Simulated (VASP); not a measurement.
Here is a VASP 6.6.1 calculation.

The input INCAR:

```
SYSTEM = Ta2N
ALGO = Fast ; EDIFF = 1E-6
ENCUT = 520 ; GGA = PS
ISIF = 2 ; ISMEAR = 0
KPAR = 4 ; LASPH = .True.
LCHARG = .True. ; LREAL = .False.
LVHAR = .True. ; LWAVE = .False.
NBANDS = 50 ; NELM = 100
PREC = Accurate ; SIGMA = 0.15
```

File KPOINTS:

```
k-points
0
Gamma
  12 12 8
  0 0 0
```

File POSCAR:

```
Ta2N
1.0
    5.2640975886      0.0000000000     -0.1184421957
   -2.6320487943      4.5588422398      0.0592210979
   -0.1105335541      0.0000000000      4.9126024056
Ta N
6 3
Direct
    0.6668041045      0.6668041045      0.7527922812
    0.0000000000      0.3331958955      0.7527922812
    0.3331958955      0.0000000000      0.7527922812
    0.3331958955      0.3331958955      0.2472077188
    1.0000000000      0.6668041045      0.2472077188
    0.6668041045      0.0000000000      0.2472077188
    0.6666666667      0.3333333333      0.5000000000
    0.3333333333      0.6666666667      0.5000000000
    0.0000000000      0.0000000000      0.0000000000
```

Potentials or basis: VASP PAW PBE potentials, release 64 (Ta_pv, N).

Command:

```sh
$ cat potpaw_PBE.64/Ta_pv/POTCAR potpaw_PBE.64/N/POTCAR > POTCAR
$ mpirun -np 4 vasp_std > vasp.out
```

Estimate the band gap on the k mesh.

zero (an odd number of electrons rules out a gap without spin polarisation).

What does it give for the largest force?

0.289 eV/Å.

Predict the pressure.

1.3 GPa.

Forces on the atoms (eV/Å):
```
Ta   0.241 -0.155 -0.033
Ta   0.241  0.155 -0.033
Ta  -0.011  0.000  0.167
Ta  -0.241  0.155  0.033
Ta  -0.241 -0.155  0.033
Ta   0.011  0.000 -0.167
N    0.000  0.001  0.000
N    0.000 -0.001  0.000
N    0.000  0.000  0.000
```

Caveat: the cell differs from its parent crystal (strain -0.0450 x Voigt [0, 0, 0, 0, 1, 0]); the PAW data sets were made with another functional, which shifts forces and pressure a little; spin-orbit coupling is left out, which moves the levels of the heavy elements.

Time and hardware: the PBEsol single point behind this (9 atoms in its input) needed 18 min of wall time on 4 MPI ranks of virtual AMD Turin. The host was shared with other jobs, which can slow a run.
